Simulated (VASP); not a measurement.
Write the native input for VASP 6.6.1 that does the following.

| Property | Result |
| --- | --- |
| Task | single point |
| Functional | PBE |
| Dispersion | D3(BJ) |
| Potentials or basis | VASP PAW PBE potentials, release 64 (Ga_d, Sb) |
| Cutoff | 400 eV |
| k mesh | 6 × 6 × 1 |
| Occupations | gaussian, width 0.05 eV |
| Spin | no spin polarisation |
| Dipole correction | yes |
| Further INCAR settings | ALGO = Normal; EDIFF = 1e-06; NBANDS = 26; NELMDL = -8 |

The structure of GaSb lies in POSCAR:

```
GaSb
1.0
    4.3491655765      0.0000000000      0.0000000000
   -2.1745827882      3.7664878745      0.0000000000
    0.0000000000      0.0000000000     18.9102903910
Ga Sb
2 2
Direct
    0.3333333333      0.6666666667      0.2752546411
    0.0000000000      1.0000000000      0.4976280214
    0.6666666667      0.3333333333      0.2379656741
    0.3333333333      0.6666666667      0.4603390543
```

These files were run (other wordings do the same):

INCAR

```
SYSTEM = GaSb
  PREC = Accurate
  ENCUT = 400
  EDIFF = 1E-6
  ISMEAR = 0
  SIGMA = 0.05
  LREAL = .False.
  LASPH = .True.
  NELM = 120
  ALGO = Normal
  ISIF = 2
  LWAVE = .False.
  LCHARG = .True.
  LDIPOL = .True.
  IDIPOL = 3
  DIPOL = 0.5 0.5 0.368
  GGA = PE
  IVDW = 12
  LELF = .True.
  LVHAR = .True.
  LVACPOTAV = .True.
  NBANDS = 26
  GGA_COMPAT = .False.
  NELMDL = -8
```

KPOINTS

```
regular mesh
0
Gamma
  6 6 1
  0 0 0
```

Potentials or basis: VASP PAW PBE potentials, release 64 (Ga_d, Sb).

The run is started by

```bash
$ cat potpaw_PBE.64/Ga_d/POTCAR potpaw_PBE.64/Sb/POTCAR > POTCAR
$ mpirun -np 1 vasp_std > vasp.out
```

It gave:

| Quantity | Value |
| --- | --- |
| Largest force | 0.408 eV/Å |
| Band gap on the k mesh | 0.19 eV, direct |
| Dispersion energy per atom | -0.200 eV |

Caveat: spin-orbit coupling is left out, which moves the levels of the heavy elements.

Wall time 76 s on 1 thread of Intel(R) Xeon(R) Platinum 8259CL CPU @ 2.50GHz (Skylake/Cascade Lake), with other jobs on the host, peak memory 0.3 GiB.
